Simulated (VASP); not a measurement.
# InSbTe3 (P3m1) in VASP: further runs, part 3 of 3

VASP 6.6.1. Earlier steps stand in the parts before.

## (5) Relaxation of cell and atoms, PBE

This run uses another cell than the first one, of 39.40 Å³/atom.

Input file INCAR:

```
PREC = Accurate ; ENCUT = 600
EDIFF = 1E-6 ; ISMEAR = 0
SIGMA = 0.1 ; LREAL = False
LASPH = True ; NELM = 60
ALGO = Normal ; ISIF = 3
LWAVE = False ; LCHARG = False
GGA = PE ; IBRION = 2
NSW = 90 ; EDIFFG = -0.04
```

Input file KPOINTS:

```
regular mesh
0
Gamma
  6 6 2
```

Input file POSCAR:

```
InSbTe3
1.0
    5.2433633100      0.0000000000      0.0000000000
   -2.6216816500      4.5408858300      0.0000000000
    0.0000000000      0.0000000000      8.2740448700
In Sb Te
1 1 3
Direct
    0.6666666700      0.3333333300      0.2250700000
    0.3333333300      0.6666666700      0.7796450300
    0.0000000000      0.0000000000      0.0044930000
    0.3333333300      0.6666666700      0.3649359900
    0.6666666700      0.3333333300      0.6258559800
```

Potentials or basis: VASP PAW PBE potentials, release 64 (In_d, Sb, Te).

The run is started by

```bash
$ cat potpaw_PBE.64/In_d/POTCAR potpaw_PBE.64/Sb/POTCAR potpaw_PBE.64/Te/POTCAR > POTCAR
$ mpirun -np 1 vasp_std > vasp.out
```

OUTCAR:

```text
PREC = Accurate
   ENCUT = 600
   EDIFF = 1E-6
   ISMEAR = 0
   LREAL = False
   LASPH = True
   NELM = 60
   ISIF = 3
   GGA = PE
   IBRION = 2
   NSW = 90
   EDIFFG = -0.04

 ion  position               nearest neighbor table
   1  0.667  0.333  0.225-   4 3.24   4 3.24   4 3.24   5 3.32   3 3.53   3 3.53   3 3.53
   2  0.333  0.667  0.780-   5 3.28   5 3.28   5 3.28   4 3.43   3 3.55   3 3.55   3 3.55
   3  0.000  0.000  0.004-   1 3.53   1 3.53   1 3.53   2 3.55   2 3.55   2 3.55
   4  0.333  0.667  0.365-   1 3.24   1 3.24   1 3.24   2 3.43
   5  0.667  0.333  0.626-   2 3.28   2 3.28   2 3.28   1 3.32

  LATTYP: Found a hexagonal cell.
 ALAT       =     5.2433633100
 C/A-ratio  =     1.5780033503

  Lattice vectors:

 A1 = (   5.2433633100,   0.0000000000,   0.0000000000)
 A2 = (  -2.6216816500,   4.5408858300,   0.0000000000)
 A3 = (   0.0000000000,   0.0000000000,   8.2740448700)

Analysis of symmetry for initial positions (statically):
=====================================================================
 Subroutine PRICEL returns:
 Original cell was already a primitive cell.

 Routine SETGRP: Setting up the symmetry group for a
 hexagonal supercell.

 Subroutine GETGRP returns: Found  6 space group operations
 (whereof  6 operations were pure point group operations)
 out of a pool of 24 trial point group operations.

The static configuration has the point symmetry C_3v.

[... 155 lines left out ...]
  free energy    TOTEN  =       -15.22607697 eV

  energy without entropy =      -15.20355361  energy(sigma->0) =      -15.21481529

 E-fermi :   3.8201     XC(G=0):  -8.3791

 val. band max:        3.7935096723   @ k =   0.5000   0.0000   0.5000
 cond. band min:       3.8738825921   @ k =   0.5000   0.0000   0.5000
 fundamental gap:      0.0803729198
 Fermi energy:         3.8200930365

 k-point     1 :       0.0000    0.0000    0.0000
  band No.  band energies     occupation
      1     -10.4880      2.00000
      2     -10.4702      2.00000
      3     -10.4702      2.00000
      4     -10.4461      2.00000
      5     -10.4461      2.00000
      6      -7.6898      2.00000
[... 449 lines left out ...]
  FREE ENERGIE OF THE ION-ELECTRON SYSTEM (eV)
  ---------------------------------------------------
  free  energy   TOTEN  =       -15.9645889979 eV

  energy  without entropy=      -15.9494524340  energy(sigma->0) =      -15.95702072

[... ionic steps 4 to 25 ...]

--------------------------------------- Ionic step       26  -------------------------------------------

 number of electron      36.0000001 magnetization

------------------------ aborting loop because EDIFF is reached ----------------------------------------
[... 73 lines left out ...]
--------------------------------------- Ionic step       28  -------------------------------------------

 number of electron      36.0000000 magnetization

 Free energy of the ion-electron system (eV)
  ---------------------------------------------------
  ext. energy  EPLUGINS =         0.00000000
  ---------------------------------------------------
  free energy    TOTEN  =       -17.05140642 eV

  energy without entropy =      -17.04826574  energy(sigma->0) =      -17.04983608

 E-fermi :   5.3096     XC(G=0):  -8.9839

 val. band max:        5.2852561710   @ k =   0.5000   0.0000   0.5000
 cond. band min:       5.4076137783   @ k =   0.3333   0.3333   0.5000
 fundamental gap:      0.1223576073
 Fermi energy:         5.3095502177

 k-point     1 :       0.0000    0.0000    0.0000
  band No.  band energies     occupation
      1      -9.1582      2.00000
      2      -9.1582      2.00000
      3      -9.1257      2.00000
      4      -9.0962      2.00000
      5      -9.0962      2.00000
      6      -7.1296      2.00000
[... 371 lines left out ...]
  FREE ENERGIE OF THE ION-ELECTRON SYSTEM (eV)
  ---------------------------------------------------
  free  energy   TOTEN  =       -17.0514064158 eV

  energy  without entropy=      -17.0482657366  energy(sigma->0) =      -17.04983608

 reached required accuracy - stopping structural energy minimisation
```

Run time: 14 min. Hardware: 1 thread of AMD EPYC 9R45 (Zen 5), shared host; peak memory 0.39 GiB.

What came out:

| Quantity | Value |
| --- | --- |
| Free energy | -17.0514 eV |
| Relaxed volume | 33.78 Å³/atom |
| Relaxed cell | a = 4.341 Å, b = 4.341 Å, c = 10.349 Å, α = 90.00°, β = 90.00°, γ = 120.00° |
| Space group after relaxing (to 0.1 Å) | P3m1 (No. 156) |
| Energy gained by relaxing | 365.1 meV/atom |
| Ionic steps | 28 |
| Pressure after relaxing | 0.0 GPa |
| Largest force after relaxing | 0.035 eV/Å |
| Band gap on the k mesh | zero (bands 18 and 19 overlap by 0.12 eV) |

Forces in eV/Å, atoms in the order of the input:
```
In   0.000  0.000 -0.035
Sb   0.000  0.000 -0.007
Te   0.000  0.000  0.017
Te   0.000  0.000  0.009
Te   0.000  0.000  0.015
```

The path:
| step | energy change (eV) | largest force (eV/Å) | pressure (GPa) | volume (Å³) |
| --- | --- | --- | --- | --- |
| 1 | 0.0000 | 0.6066 | -4.68 | 197.00 |
| 2 | -0.7252 | 0.4894 | -0.01 | 165.86 |
| 3 | -0.7385 | 0.5548 | 0.94 | 162.30 |
| 4 | -1.0023 | 0.7719 | 1.24 | 160.72 |
| 5 | -1.3768 | 1.4520 | 4.50 | 153.65 |
| 6 | -1.5199 | 1.2598 | 3.22 | 156.94 |
| 7 | -1.6910 | 0.5990 | 0.05 | 166.40 |
| 8 | -1.6914 | 0.6411 | 0.23 | 165.80 |
| 9 | -1.7109 | 0.5391 | 0.15 | 165.82 |
| 10 | -1.7519 | 0.4333 | -0.07 | 165.84 |
| 11 | -1.7613 | 0.2907 | -0.37 | 165.77 |
| 12 | -1.7685 | 0.3442 | -0.27 | 165.82 |
| 13 | -1.7788 | 0.2987 | -0.04 | 164.84 |
| 14 | -1.7933 | 0.2356 | 0.65 | 162.18 |
| 15 | -1.8018 | 0.1587 | 0.36 | 163.10 |
| 16 | -1.8081 | 0.1870 | -0.14 | 164.81 |
| 17 | -1.8103 | 0.1504 | -0.05 | 164.66 |
| 18 | -1.8127 | 0.1172 | 0.22 | 164.27 |
| 19 | -1.8150 | 0.1128 | 0.09 | 165.07 |
| 20 | -1.8175 | 0.1216 | -0.23 | 167.09 |
| 21 | -1.8199 | 0.0896 | -0.12 | 167.10 |
| 22 | -1.8226 | 0.0784 | 0.08 | 167.13 |
| 23 | -1.8215 | 0.1134 | 0.50 | 167.18 |
| 24 | -1.8232 | 0.0748 | 0.23 | 167.15 |
| 25 | -1.8249 | 0.0493 | 0.06 | 168.33 |
| 26 | -1.8251 | 0.0518 | -0.02 | 168.95 |
| 27 | -1.8251 | 0.0528 | -0.02 | 168.90 |
| 28 | -1.8253 | 0.0348 | 0.00 | 168.91 |

Final structure:
```
In Sb Te
1.0
     4.34130    0.00000    0.00000
    -2.17065    3.75968    0.00000
     0.00000    0.00000   10.34887
In Sb Te
1 1 3
Direct
  0.66667 0.33333 0.19348
  0.33333 0.66667 0.81337
  0.00000 0.00000 0.00441
  0.33333 0.66667 0.33784
  0.66667 0.33333 0.65089
```

Levels at points of the mesh, in eV from the Fermi level:
```tsv
k point	band 14	band 15	band 16	band 17	band 18	band 19	band 20	band 21	band 22
(0.00, 0.00, 0.00)	-1.05	-0.89	-0.89	-0.48	-0.48	1.03	1.38	1.38	1.63
(0.50, 0.00, 0.00)	-2.58	-1.82	-1.77	-1.43	-0.95	0.59	1.77	2.45	3.04
(0.00, 0.00, 0.50)	-0.84	-0.84	-0.54	-0.54	-0.12	0.51	1.39	1.39	1.86
(0.50, 0.00, 0.50)	-3.00	-1.98	-1.30	-0.67	-0.54	-0.02	1.72	2.14	2.74
```

Caveat: the k points lie up to 0.30 Å⁻¹ apart in the final cell; semilocal functionals underestimate gaps, and a narrow one can read as zero; a cell axis changed by over 15 % at a fixed basis, so the end point is rough; spin-orbit coupling is left out, which moves the levels of the heavy elements; this functional lacks dispersion, which binds layers or chains, so the pressure and a relaxed spacing across them are unreliable.

## (6) Summary

```csv
task,cell,k mesh,cutoff (eV),gap on the mesh (eV),pressure (GPa),largest force (eV/Å)
single point,"a = 4.342, b = 4.342, c = 10.365 Å, angles 90.0, 90.0, 120.0°, 5 atoms, atomic positions A",6 × 6 × 2,520,none,0.0,0.03
single point,"a = 5.243, b = 5.243, c = 8.274 Å, angles 90.0, 90.0, 120.0°, 5 atoms, atomic positions B",6 × 6 × 2,520,none,-4.7,0.61
single point,"a = 4.325, b = 4.325, c = 10.533 Å, angles 90.0, 90.0, 120.0°, 5 atoms, atomic positions C",12 × 12 × 4,520,none,0.0,0.03
relaxation of cell and atoms,"relaxed from a = 5.243, b = 5.243, c = 8.274 Å, angles 90.0, 90.0, 120.0°, 5 atoms, atomic positions B",6 × 6 × 2,600,none,0.0,0.03
```

Alike in all rows: level PBE; potentials or basis VASP PAW PBE potentials, release 64 (In_d, Sb, Te); no spin polarisation; smearing gaussian 0.1 eV.

Caveats: some runs use coarse meshes; semilocal functionals underestimate gaps, and a narrow one can read as zero; spin-orbit coupling is left out, which moves the levels of the heavy elements; this functional lacks dispersion, which binds layers or chains, so the pressure and a relaxed spacing across them are unreliable (at least some runs); a cell axis changed by over 15 % at a fixed basis, so the end point is rough (at least some runs).

Total energies depend on the potentials used, so only differences within one code and one set of settings carry meaning.

The gap in the log of VASP goes by the Fermi energy; the results here count the filled bands.